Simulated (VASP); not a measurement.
Here is a VASP 6.6.1 calculation.

Contents of INCAR:

```
SYSTEM = Ru
PREC = Accurate
ENCUT = 520
EDIFF = 1E-6
ISMEAR = 0
SIGMA = 0.1
LREAL = .FALSE.
LASPH = .TRUE.
NELM = 80
ALGO = Fast
ISIF = 2
LWAVE = .FALSE.
LCHARG = .FALSE.
GGA = PE
NBANDS = 36
```

The input KPOINTS:

```
Automatic mesh
0
G
  15 15 8
  0 0 0
```

POSCAR

```
Ru
1.0
    4.0325565092      0.0000000000      0.0000000000
   -2.0162782546      3.4922963792      0.0000000000
    0.0000000000      0.0000000000      5.6087362170
Ru
4
Direct
    0.3333333333      0.6666666667      0.4579118695
    0.6666666667      0.3333333333      0.9579118695
    0.6666666667      0.3333333333      0.5420881305
    0.3333333333      0.6666666667      0.0420881305
```

Potentials or basis: VASP PAW PBE potentials, release 64 (Ru_pv).

Launch:

```console
$ cat potpaw_PBE.64/Ru_pv/POTCAR > POTCAR
$ mpirun -np 1 vasp_std > vasp.out
```

(1) Predict the largest force.

(2) What does it give for the pressure?

(3) Predict the band gap on the k mesh.

Answers

(1) 0.028 eV/Å.

(2) 0.2 GPa.

(3) zero (bands 28 and 29 overlap by 1.72 eV).

Run time: the PBE single point behind this (4 atoms in its input) took 7.2 min on one MPI rank of Intel Xeon 6975P-C (Granite Rapids). The host was shared, so the time is rough.
